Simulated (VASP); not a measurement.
Runs of VASP 6.6.1 on Ag. The structure is that of space group Im-3m (No. 229), or close to it. The cells are those of the table. This isn't the form of Ag at room conditions, which is fcc.

```csv
task,level,cell,cutoff (eV),share of exact exchange,screening parameter,gap on the mesh (eV),pressure (GPa)
single point,PBE0,"a = 2.854 Å, angles 109.5°, 1 atom",520,0.25,-,none,-0.2
single point,PBE0,"a = 2.868 Å, angles 109.5°, 1 atom",520,0.25,-,none,(a)
relaxation of cell and atoms,PBEsol-based screened hybrid with 25 % exact exchange,"relaxed from a = 2.868 Å, angles 109.5°, 1 atom",600,0.25,0.207 1/Å,none,0.0
single point,B3LYP,"a = 2.868 Å, angles 109.5°, 1 atom",520,0.2,-,none,4.1
single point,PBEsol-based global hybrid with 25 % exact exchange,"a = 2.805 Å, angles 109.5°, 1 atom",520,0.25,-,none,-0.2
```

Alike in all rows: potentials or basis VASP PAW PBE potentials, release 64 (Ag); no spin polarisation; k mesh 6 × 6 × 6; smearing fermi-dirac 0.05 eV.

**Question.** Estimate the missing entries.

**Answer.** (a) -1.4.

Caveats: all runs use coarse meshes; the PAW data sets were made with another functional, which shifts forces and pressure a little.

A k mesh can miss the band edges, and the runs leave out spin-orbit coupling on Ag.

A gap of «none» marks levels without a gap at the run's occupations.

Cost: 5 timed runs behind this took 3.8 to 14 min of wall time each (median 3.8 min), on one MPI rank of Intel Xeon 6975P-C (Granite Rapids) or Intel Xeon Platinum 8488C (Sapphire Rapids). For example: PBE0 single point (2 runs), 3.8 min each; B3LYP single point, 5.1 min. Launch command: `mpirun -np 1 vasp_std > vasp.out`. Each time covers all that its run computed. The hosts were shared with other jobs, which can slow a run.
